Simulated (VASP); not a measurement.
# KH2Cl3 in VASP: a series of runs

Runs on KH2Cl3. Level: PBE. Tasks: single point, relaxation of cell and atoms.

All numbers are computed with VASP 6.6.1; they aren't measurements. Logs are shortened: lines on timing, memory, paths and dates and some standing lists are left out, and cuts for length are marked.

## (1) The cell of the first run

The structure is hexagonal, space group P-62m (No. 189). The conventional cell has a = 6.366 Å, b = 6.366 Å, c = 3.284 Å, α = 90.00°, β = 90.00°, γ = 120.00°. Within 4.2 Å of K (site symmetry -62m) lie 6 Cl at 3.17 to 3.20 Å and 2 K at 3.28 Å and 12 H at 4.03 Å. Within 3.3 Å of H (site symmetry -6) lie 6 Cl at 2.46 Å and 2 H at 3.28 Å. Within 3.3 Å of Cl (site symmetry m2m) lie 4 H at 2.46 Å and 2 K at 3.17 to 3.20 Å and 6 Cl at 3.18 to 3.28 Å.

## (2) Single point, PBE

Contents of INCAR:

```
SYSTEM = KH2Cl3
ALGO = Normal
EDIFF = 1E-6
ENCUT = 500
GGA = PE
GGA_COMPAT = .False.
ISIF = 2
ISMEAR = 0
LASPH = .True.
LCHARG = .False.
LREAL = .False.
LWAVE = .False.
NBANDS = 25
NELM = 120
PREC = Accurate
SIGMA = 0.15
```

Contents of KPOINTS:

```
k-points
0
Gamma
  2 2 3
  0 0 0
```

Contents of POSCAR:

```
KH2Cl3
1.0
    6.3658804675      0.0000000000      0.0000000000
   -3.1829402337      5.5130142023      0.0000000000
    0.0000000000      0.0000000000      3.2842104663
K H Cl
1 2 3
Direct
    0.0000000000      0.0000000000      0.0000000000
    0.3333333333      0.6666666667      0.5000000000
    0.6666666667      0.3333333333      0.5000000000
    0.4978208755      0.0000000000      0.0000000000
    0.5021791245      0.5021791245      0.0000000000
    0.0000000000      0.4978208755      0.0000000000
```

Potentials or basis: VASP PAW PBE potentials, release 64 (K_sv, H, Cl).

Started as:

```bash
> cat potpaw_PBE.64/K_sv/POTCAR potpaw_PBE.64/H/POTCAR potpaw_PBE.64/Cl/POTCAR > POTCAR
> mpirun -np 1 vasp_std > vasp.out
```

OUTCAR:

```text
SYSTEM = KH2Cl3
   EDIFF = 1E-6
   ENCUT = 500
   GGA = PE
   ISIF = 2
   ISMEAR = 0
   LASPH = .True.
   LREAL = .False.
   NELM = 120
   PREC = Accurate

 ion  position               nearest neighbor table
   1  0.000  0.000  0.000-   6 3.17   4 3.17   5 3.17   6 3.20   4 3.20   5 3.20
   2  0.333  0.667  0.500-
   3  0.667  0.333  0.500-
   4  0.498  0.000  0.000-   1 3.17   1 3.20
   5  0.502  0.502  0.000-   1 3.17   1 3.20
   6  0.000  0.498  0.000-   1 3.17   1 3.20

  LATTYP: Found a hexagonal cell.
 ALAT       =     6.3658804675
 C/A-ratio  =     0.5159082837

  Lattice vectors:

 A1 = (   6.3658804675,   0.0000000000,   0.0000000000)
 A2 = (  -3.1829402337,   5.5130142023,   0.0000000000)
 A3 = (   0.0000000000,   0.0000000000,   3.2842104663)

Analysis of symmetry for initial positions (statically):
=====================================================================
 Subroutine PRICEL returns:
 Original cell was already a primitive cell.

 Routine SETGRP: Setting up the symmetry group for a
 hexagonal supercell.

 Subroutine GETGRP returns: Found 12 space group operations
 (whereof 12 operations were pure point group operations)
 out of a pool of 24 trial point group operations.

The static configuration has the point symmetry D_3h.

Analysis of symmetry for dynamics (positions and initial velocities):
=====================================================================
 Subroutine PRICEL returns:
 Original cell was already a primitive cell.

 Routine SETGRP: Setting up the symmetry group for a
 hexagonal supercell.

 Subroutine GETGRP returns: Found 12 space group operations
 (whereof 12 operations were pure point group operations)
 out of a pool of 24 trial point group operations.

The dynamic configuration has the point symmetry D_3h.

 Subroutine INISYM returns: Found 12 space group operations
 (whereof 12 operations are pure point group operations),
 and found     1 'primitive' translations

----------------------------------------------------------------------------------------

                                     Primitive cell

  volume of cell :     115.2600

  direct lattice vectors                    reciprocal lattice vectors
     6.365880468  0.000000000  0.000000000     0.157087461  0.090694488  0.000000000
    -3.182940234  5.513014202  0.000000000     0.000000000  0.181388976  0.000000000
     0.000000000  0.000000000  3.284210466     0.000000000  0.000000000  0.304487185

  length of vectors
     6.365880468  6.365880467  3.284210466     0.181388976  0.181388976  0.304487185

  position of ions in fractional coordinates (direct lattice)
     0.000000000  0.000000000  0.000000000
     0.333333333  0.666666667  0.500000000
     0.666666667  0.333333333  0.500000000
     0.497820875  0.000000000  0.000000000
     0.502179125  0.502179125  0.000000000
     0.000000000  0.497820875  0.000000000

  ion indices of the primitive-cell ions
   primitive index   ion index
                 1           1
                 2           2
                 3           3
                 4           4
                 5           5
                 6           6

----------------------------------------------------------------------------------------

 KPOINTS: k-points

Automatic generation of k-mesh.
 Grid dimensions read from file:
 generate k-points for:    2    2    3

 Generating k-lattice:

  Cartesian coordinates                     Fractional coordinates (reciprocal lattice)
     0.078543731  0.045347244  0.000000000     0.500000000  0.000000000  0.000000000
     0.000000000  0.090694488  0.000000000     0.000000000  0.500000000  0.000000000
     0.000000000  0.000000000  0.101495728     0.000000000  0.000000000  0.333333333

  Length of vectors
     0.090694488  0.090694488  0.101495728

  Shift w.r.t. Gamma in fractional coordinates (k-lattice)
     0.000000000  0.000000000  0.000000000

 Subroutine IBZKPT returns following result:
 ===========================================

 Found      4 irreducible k-points:

 Following reciprocal coordinates:
            Coordinates               Weight
  0.000000  0.000000  0.000000      1.000000
  0.500000 -0.000000  0.000000      3.000000
  0.000000  0.000000  0.333333      2.000000
  0.500000 -0.000000  0.333333      6.000000
   k-points           NKPTS =      4   k-points in BZ     NKDIM =      4   number of bands    NBANDS=     25
   number of dos      NEDOS =    301   number of ions     NIONS =      6
   total plane-waves  NPLWV =  55296
   dimension x,y,z NGX =    48 NGY =   48 NGZ =   24
   dimension x,y,z NGXF=    96 NGYF=   96 NGZF=   48
   ions per type =               1   2   3
   NGX,Y,Z   is equivalent  to a cutoff of  12.54, 12.54, 12.15 a.u.
   NGXF,Y,Z  is equivalent  to a cutoff of  25.07, 25.07, 24.30 a.u.
 SYSTEM =  KH2Cl3
   PREC   = accura    normal or accurate (medium, high low for compatibility)
   ISTART =      0    job   : 0-new  1-cont  2-samecut
   ICHARG =      2    charge: 1-file 2-atom 10-const
   ISPIN  =      1    spin polarized calculation?
   LNONCOLLINEAR =      F non collinear calculations
   LSORBIT =      F    spin-orbit coupling
   LASPH  =      T    aspherical Exc in radial PAW
   ENCUT  =  500.0 eV  36.75 Ry    6.06 a.u.  11.61 11.61  5.99*2*pi/ulx,y,z
   NELM   =    120;   NELMIN=  2; NELMDL= -5     # of ELM steps
   EDIFF  = 0.1E-05   stopping-criterion for ELM
   LREAL  =      F    real-space projection
   EDIFFG = 0.1E-04   stopping-criterion for IOM
   NSW    =      0    number of steps for IOM
   IBRION =     -1    ionic relax: 0-MD 1-quasi-New 2-CG
   NFREE  =      0    steps in history (QN), initial steepest desc. (CG)
   ISIF   =      2    stress and relaxation
   ISYM   =      2    0-nonsym 1-usesym 2-fastsym
   POTIM  = 0.5000    time-step for ionic-motion
   TEBEG  =    0.0;   TEEND  =   0.0 temperature during run
   PSTRESS=    0.0 pullay stress
   NELECT =      32.0000    total number of electrons
   NUPDOWN=      -1.0000    fix difference up-down
   EMIN   =  10.00;   EMAX   =-10.00  energy-range for DOS
   EFERMI =   0.00;   METHOD = LEGACY
   ISMEAR =     0;   SIGMA  =   0.15  broadening in eV -4-tet -1-fermi 0-gaus
   EFERMI_NEDOS =   21; number of points for ismear=-14 and -15
   IALGO  =     38    algorithm
   IMIX   =      4    mixing-type and parameters
     AMIX     =   0.40;   BMIX     =  1.00
     AMIX_MAG =   1.60;   BMIX_MAG =  1.00
  volume/ion in A,a.u.               =      19.21       129.64
  Fermi-wavevector in a.u.,A,eV,Ry     =   1.067985  2.018200 15.518706  1.140593
  Thomas-Fermi vector in A             =   2.203619
   LORBIT       =      0    0 simple, 1 ext, 2 COOP (PROOUT), +10 PAW based schemes
   GGA     = PE    functional components
   LHFCALC =     F    Hartree Fock is set to
   AEXX    =    0.0000 exact exchange contribution
   IVDW    =     0    specifies the selected vdW correction
   LEPSILON=     F    determine dielectric tensor
   LRPA    =     F    only Hartree local field effects (RPA)
 non-spin polarized calculation
 Gauss-broadening in eV      SIGMA  =   0.15
  energy-cutoff  :      500.00
  volume of cell :      115.26
 maximum number of plane-waves:      2952
 NGX is ok and might be reduce to    48
   NGX = 23   NGY = 23   NGZ = 11

 number of electron      32.0000004 magnetization

 Free energy of the ion-electron system (eV)
  ---------------------------------------------------
  ext. energy  EPLUGINS =         0.00000000
  ---------------------------------------------------
  free energy    TOTEN  =       -12.37879512 eV

  energy without entropy =      -12.31796649  energy(sigma->0) =      -12.34838081

 E-fermi :   0.5892     XC(G=0):  -8.4433

 val. band max:        0.5663220411   @ k =   0.0000   0.0000   0.3333
 cond. band min:       1.7187436448   @ k =   0.5000  -0.0000   0.3333
 fundamental gap:      1.1524216037
 Fermi energy:         0.5891679862

 k-point     1 :       0.0000    0.0000    0.0000
  band No.  band energies     occupation
      1     -29.0118      2.00000
      2     -13.8866      2.00000
      3     -12.9473      2.00000
      4     -12.9473      2.00000
      5     -12.4302      2.00000
      6     -12.4302      2.00000
[... 17 lines left out ...]
     24      10.2880      0.00000
     25      10.5093      0.00000

 k-point     2 :       0.5000   -0.0000    0.0000
  band No.  band energies     occupation
      1     -29.0116      2.00000
      2     -13.7381      2.00000
      3     -13.3052      2.00000
      4     -13.0615      2.00000
      5     -12.2950      2.00000
      6     -12.2737      2.00000
[... 17 lines left out ...]
     24       9.8031      0.00000
     25      10.5833      0.00000

 k-point     3 :       0.0000    0.0000    0.3333
  band No.  band energies     occupation
      1     -28.9389      2.00000
      2     -13.4724      2.00000
      3     -12.8749      2.00000
      4     -12.6426      2.00000
      5     -12.6426      2.00000
      6     -12.3475      2.00000
[... 17 lines left out ...]
     24       8.6256      0.00000
     25      10.5956      0.00000

 k-point     4 :       0.5000   -0.0000    0.3333
  band No.  band energies     occupation
      1     -28.9387      2.00000
      2     -13.3740      2.00000
      3     -12.9565      2.00000
      4     -12.8715      2.00000
      5     -12.7886      2.00000
      6     -12.1828      2.00000
[... 17 lines left out ...]
     24      10.3166      0.00000
     25      10.5517      0.00000

------------------------ aborting loop because EDIFF is reached ----------------------------------------

  FORCE on cell =-STRESS in cart. coord.  units (eV):
  Direction    XX          YY          ZZ          XY          YZ          ZX
  --------------------------------------------------------------------------------------
  -------------------------------------------------------------------------------------
  Total       -0.1767308     -0.1767308      0.2235521     -0.0000000      0.0000000      0.0000000
  in kB       -2.4566561     -2.4566561      3.1074970     -0.0000000      0.0000000      0.0000000
  external PRESSURE =      -0.6019384 kB  Pullay stress =       0.0000000 kB

 VOLUME and BASIS-vectors are now :
 -----------------------------------------------------------------------------
  energy-cutoff  :      500.00
  volume of cell :      115.26
      direct lattice vectors                 reciprocal lattice vectors
     6.365880468  0.000000000  0.000000000     0.157087461  0.090694488  0.000000000
    -3.182940234  5.513014202  0.000000000     0.000000000  0.181388976  0.000000000
     0.000000000  0.000000000  3.284210466     0.000000000  0.000000000  0.304487185

 POSITION                                       TOTAL-FORCE (eV/Angst)
 -----------------------------------------------------------------------------------
      0.00000      0.00000      0.00000        -0.000000     -0.000000     -0.000000
     -0.00000      3.67534      1.64211        -0.000000     -0.000000     -0.000000
      3.18294      1.83767      1.64211        -0.000000     -0.000000     -0.000000
      3.16907      0.00000      0.00000         0.012052     -0.000000     -0.000000
      1.59841      2.76852      0.00000        -0.006026     -0.010437      0.000000
     -1.58453      2.74449      0.00000        -0.006026      0.010437     -0.000000
 -----------------------------------------------------------------------------------
    total drift:                               -0.000000     -0.000000      0.000000

  FREE ENERGIE OF THE ION-ELECTRON SYSTEM (eV)
  ---------------------------------------------------
  free  energy   TOTEN  =       -12.3787951249 eV

  energy  without entropy=      -12.3179664872  energy(sigma->0) =      -12.34838081
```

Wall time 16 s (1 thread of Intel Xeon 8481C, shared host); peak memory 0.22 GiB.

What came out:

* Free energy: -12.3788 eV
* Pressure: -0.1 GPa
* Largest force: 0.012 eV/Å
* Band gap on the k mesh: zero (bands 16 and 17 overlap by 0.18 eV)

Forces on the atoms (eV/Å):
```
K    0.000  0.000  0.000
H    0.000  0.000  0.000
H    0.000  0.000  0.000
Cl   0.012  0.000  0.000
Cl  -0.006 -0.010  0.000
Cl  -0.006  0.010  0.000
```

Caveat: the k points lie up to 0.64 Å⁻¹ apart; semilocal functionals underestimate gaps, and a narrow one can read as zero.

## (3) Single point, PBE

This run uses another cell than the first one, of 23.51 Å³/atom.

Contents of INCAR:

```
ALGO = Normal
EDIFF = 1E-6
ENCUT = 500
GGA = PE
GGA_COMPAT = False
ISIF = 2
ISMEAR = 0
LASPH = True
LCHARG = False
LREAL = False
LWAVE = False
NBANDS = 25
NELM = 120
PREC = Accurate
SIGMA = 0.15
```

Contents of KPOINTS:

```
k-points
0
Gamma
  3 3 3
```

Contents of POSCAR:

```
KH2Cl3
1.0
    6.2211067699      0.0000000000      0.0000000000
   -3.1105533850      5.3876365024      0.0000000000
    0.0000000000      0.0000000000      4.2085917371
K H Cl
1 2 3
Direct
    0.0000000000      0.0000000000      0.5000000000
    0.6666666667      0.3333333333      0.0007466382
    0.3333333333      0.6666666667      0.9992533618
    0.5000000000      0.0000000000      0.0000000000
    0.0000000000      0.5000000000      0.0000000000
    0.5000000000      0.5000000000      0.0000000000
```

Potentials or basis: VASP PAW PBE potentials, release 64 (K_sv, H, Cl).

Started as:

```bash
> cat potpaw_PBE.64/K_sv/POTCAR potpaw_PBE.64/H/POTCAR potpaw_PBE.64/Cl/POTCAR > POTCAR
> mpirun -np 1 vasp_std > vasp.out
```

Run time: 33 s. Hardware: 1 thread of Intel Xeon 8481C, shared host; peak memory 0.25 GiB.

The run converged. Its results:

* Free energy: -16.8164 eV
* Pressure: -0.3 GPa
* Largest force: 0.008 eV/Å
* Band gap on the k mesh: 0.86 eV (least direct gap 0.89 eV)

Forces on the atoms (eV/Å):
```
K    0.000  0.000  0.000
H    0.000  0.000 -0.008
H    0.000  0.000  0.008
Cl   0.000  0.000  0.000
Cl   0.000  0.000  0.000
Cl   0.000  0.000  0.000
```

Levels at points of the mesh, in eV from the valence-band top:
| k point | band 14 | band 15 | band 16 | band 17 | band 18 | band 19 |
| --- | --- | --- | --- | --- | --- | --- |
| (0.00, 0.00, 0.00) | -0.19 | -0.19 | -0.03 | 0.86 | 4.16 | 6.13 |

Caveat: the k points lie up to 0.50 Å⁻¹ apart. A k mesh can miss the band edges.

## (4) Relaxation of cell and atoms, PBE

This run uses another cell than the first one, of 21.83 Å³/atom.

Contents of INCAR:

```
  ALGO = Normal
  EDIFF = 1E-7
  EDIFFG = -0.08
  ENCUT = 500
  GGA = PE
  GGA_COMPAT = F
  IBRION = 2
  ISIF = 3
  ISMEAR = 0
  LASPH = T
  LCHARG = F
  LREAL = F
  LWAVE = F
  NELM = 120
  NELMIN = 4
  NSW = 36
  PREC = Accurate
  SIGMA = 0.15
```

Contents of KPOINTS:

```
k-points
0
Gamma
  2 2 3
```

Contents of POSCAR:

```
KH2Cl3
1.0
    6.4170301100      0.0000000000      0.0000000000
   -3.2085150500      5.5573110900      0.0000000000
    0.0000000000      0.0000000000      3.6721038500
K H Cl
1 2 3
Direct
    0.0000000000      0.0000000000      0.0000000000
    0.3333333300      0.6666666700      0.0000000000
    0.6666666700      0.3333333300      0.0000000000
    0.5000000000      0.0000000000      0.5000000000
    0.5000000000      0.5000000000      0.5000000000
    0.0000000000      0.5000000000      0.5000000000
```

Started as:

```bash
> cat potpaw_PBE.64/K_sv/POTCAR potpaw_PBE.64/H/POTCAR potpaw_PBE.64/Cl/POTCAR > POTCAR
> mpirun -np 1 vasp_std > vasp.out
```

It took 60 s on 1 thread of AMD EPYC 7R43 (Zen 3), shared host; peak memory 0.21 GiB.

Results (log left out):

```yaml
Free_energy: -12.5528 eV
Relaxed_volume: 18.11 Å³/atom
Relaxed_cell: a = 6.184 Å, b = 6.184 Å, c = 3.282 Å, α = 90.00°, β = 90.00°, γ = 120.00°
Space_group_after_relaxing_to_0.1_Å: P6/mmm (No. 191)
Energy_gained_by_relaxing: 62.3 meV/atom
Ionic_steps: 4
Pressure_after_relaxing: 0.1 GPa
Band_gap_on_the_k_mesh: zero (bands 16 and 17 overlap by 0.21 eV)
```

Stress tensor (GPa, compression positive):
```
-0.13  0.00  0.00
 0.00 -0.13  0.00
 0.00  0.00  0.55
```

The path:
| step | energy change (eV) | largest force (eV/Å) | pressure (GPa) | volume (Å³) |
| --- | --- | --- | --- | --- |
| 1 | 0.0000 | 0.0000 | -3.51 | 130.95 |
| 2 | -0.2236 | 0.0000 | -2.59 | 122.08 |
| 3 | -0.3643 | 0.0000 | -0.87 | 112.40 |
| 4 | -0.3737 | 0.0000 | 0.10 | 108.68 |

Final structure:
```cif
data_structure
_symmetry_space_group_name_H-M 'P 1'
_symmetry_Int_Tables_number 1
_cell_length_a 6.1836
_cell_length_b 6.1836
_cell_length_c 3.2821
_cell_angle_alpha 90.000
_cell_angle_beta 90.000
_cell_angle_gamma 120.000
_cell_volume 108.68
loop_
_atom_site_label
_atom_site_type_symbol
_atom_site_fract_x
_atom_site_fract_y
_atom_site_fract_z
_atom_site_occupancy
K1 K 0.00000 0.00000 0.00000 1
H1 H 0.33333 0.66667 0.00000 1
H2 H 0.66667 0.33333 0.00000 1
Cl1 Cl 0.50000 0.00000 0.50000 1
Cl2 Cl 0.50000 0.50000 0.50000 1
Cl3 Cl 0.00000 0.50000 0.50000 1
```

Levels at points of the mesh, in eV from the Fermi level:
| k point | band 12 | band 13 | band 14 | band 15 | band 16 | band 17 | band 18 | band 19 | band 20 |
| --- | --- | --- | --- | --- | --- | --- | --- | --- | --- |
| (0.00, 0.00, 0.00) | -0.74 | -0.41 | -0.40 | -0.40 | -0.21 | -0.21 | 2.83 | 3.73 | 6.66 |
| (0.50, 0.00, 0.00) | -2.12 | -0.94 | -0.68 | -0.41 | -0.35 | 1.36 | 2.21 | 4.97 | 7.14 |

Caveat: the k points lie up to 0.64 Å⁻¹ apart in the final cell; the volume moved by over 15 % at a fixed basis, so the end points are rough; semilocal functionals underestimate gaps, and a narrow one can read as zero.

## (5) The runs side by side

```tsv
task	cell	k mesh	gap on the mesh (eV)	pressure (GPa)	largest force (eV/Å)
single point	a = 6.366, b = 6.366, c = 3.284 Å, angles 90.0, 90.0, 120.0°, 6 atoms, atomic positions A	2 × 2 × 3	none	-0.1	0.01
single point	a = 6.221, b = 6.221, c = 4.209 Å, angles 90.0, 90.0, 120.0°, 6 atoms, atomic positions B	3 × 3 × 3	0.86	-0.3	0.01
relaxation of cell and atoms	relaxed from a = 6.417, b = 6.417, c = 3.672 Å, angles 90.0, 90.0, 120.0°, 6 atoms, atomic positions C	2 × 2 × 3	none	0.1	-
```

Alike in all rows: level PBE; potentials or basis VASP PAW PBE potentials, release 64 (K_sv, H, Cl); no spin polarisation; cutoff (eV) 500; smearing gaussian 0.15 eV.

Caveats: all runs use coarse meshes; semilocal functionals underestimate gaps, and a narrow one can read as zero (at least some runs); the volume moved by over 15 % at a fixed basis, so the end points are rough (at least some runs).

Total energies depend on the potentials used, so only differences within one code and one set of settings carry meaning.

The gap in the log of VASP goes by the Fermi energy; the results here count the filled bands.